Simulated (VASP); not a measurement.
CaOsO3: single point with LDA

CaOsO3:

```
CELL_PARAMETERS angstrom
3.89875 0.00000 0.00000
0.00000 3.89875 0.00000
0.00000 0.00000 3.89875
ATOMIC_POSITIONS crystal
Ca 0.00000 0.00000 0.00000
Os 0.50000 0.50000 0.50000
O 0.50000 0.50000 0.00000
O 0.50000 0.00000 0.50000
O 0.00000 0.50000 0.50000
```

```json
{
 "Program": "VASP 6.6.1",
 "Task": "single point",
 "Functional": "LDA",
 "Potentials or basis": "VASP PAW LDA potentials, release 64 (Ca_sv, Os, O)",
 "Cutoff": "600 eV",
 "k mesh": "6 × 6 × 6",
 "Occupations": "fermi-dirac, width 0.1 eV",
 "Spin": "no spin polarisation",
 "Dipole correction": "no",
 "Further INCAR settings": "ALGO = Normal; EDIFF = 1e-06; NBANDS = 26"
}
```

| Quantity | Value |
| --- | --- |
| Pressure | -4.6 GPa |
| Band gap on the k mesh | zero (bands 18 and 19 overlap by 4.20 eV) |

Levels at points of the mesh, in eV from the Fermi level:
```csv
k point,band 15,band 16,band 17,band 18,band 19,band 20
"(0.00, 0.00, 0.00)",-3.82,-3.82,-3.21,-3.21,-3.21,0.58
"(0.50, 0.00, 0.00)",-4.07,-4.07,-3.07,0.06,0.06,0.61
"(0.50, 0.50, 0.00)",-4.95,-3.08,0.04,0.04,0.66,1.83
"(0.50, 0.50, 0.50)",-2.99,-2.99,0.99,0.99,0.99,2.86
```

Wall time 28 s on 1 thread of Intel(R) Xeon(R) Processor (Emerald Rapids) (shared host), peak memory 0.18 GiB.

Caveat: the cell stands under tension; spin-orbit coupling is left out, which moves the levels of the heavy elements.
